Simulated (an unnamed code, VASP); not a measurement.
Two plane-wave programs on GeH2

File INCAR:

```
PREC = Accurate
ENCUT = 600
EDIFF = 1E-6
ISMEAR = 0
SIGMA = 0.1
LREAL = False
LASPH = True
NELM = 100
ALGO = Normal
ISIF = 3
LWAVE = False
LCHARG = False
GGA = PE
IBRION = 2
NSW = 80
EDIFFG = -0.05
```

Contents of KPOINTS:

```
Automatic mesh
0
Gamma
  8 8 8
```

Contents of POSCAR:

```
GeH2
1.0
    0.0000000000      2.0585653863      2.0585653863
    2.0585653863      0.0000000000      2.0585653863
    2.0585653863      2.0585653863      0.0000000000
Ge H
1 2
Direct
    0.0000000000      0.0000000000      0.0000000000
    0.7500000000      0.7500000000      0.7500000000
    0.2500000000      0.2500000000      0.2500000000
```

Input for the unnamed code:

```yaml
crystal:
  lattice:
    - [0.0, 2.0585653863, 2.0585653863]
    - [2.0585653863, 0.0, 2.0585653863]
    - [2.0585653863, 2.0585653863, 0.0]
  atoms:
    - { symbol: Ge, position: [0.0, 0.0, 0.0] }
    - { symbol: H, position: [0.75, 0.75, 0.75] }
    - { symbol: H, position: [0.25, 0.25, 0.25] }
basis:
  ecutwfc: 420
kpoints:
  mp_grid: { grid: [8, 8, 8] }
hamiltonian:
  xc: pbe
scf:
  occupations: { method: gaussian, width: 0.1 }
output:
  forces: true
  stress: true
  eigenvalues: true
relax:
  adjacent_minimum: "off"
  f_tol: 0.05
  max_steps: 60
  cell: { stress_tol: 0.5 }
```

Alike in both runs: task relaxation of cell and atoms; functional PBE; k mesh 8 × 8 × 8; occupations gaussian, width 0.1 eV; no spin polarisation.

|  | VASP | unnamed code |
| --- | --- | --- |
| version | VASP 6.6.1 | unnamed code |
| potentials or method | VASP PAW PBE potentials, release 64 (Ge_d, H), cutoff 600 eV | scalar-relativistic, plane waves, PAW |
| valence electrons in the cell | 16 | 16 |

VASP gave:

| Item | Value |
| --- | --- |
| gap on the k mesh at the Fermi level, each at its own relaxed structure (eV) | none |
| relaxed volume (Å³/atom) | 9.63 |
| relaxed cell length with the largest relative difference (Å) | 3.445 |

Which values does the unnamed code return?

gap on the k mesh at the Fermi level, each at its own relaxed structure (eV): none; relaxed volume (Å³/atom): 9.65; relaxed cell length with the largest relative difference (Å): 3.446.

A gap of «none» marks a metal or a gap that the smearing closes.

Noted on VASP's run: the volume moved by over 15 %.

Time and hardware:

- unnamed code: 4.1 s of wall time on 1 thread (processor not recorded), started by `dft run input.yaml --threads 1 --pin off --max-ram 1331MiB --backend cpu --events-out ev --progress --plain --runs-dir out`.

Each run was timed once on a host shared with other jobs, which can slow it. The unnamed code's time covers its whole relaxation, of 10 steps. The unnamed code was a development build.
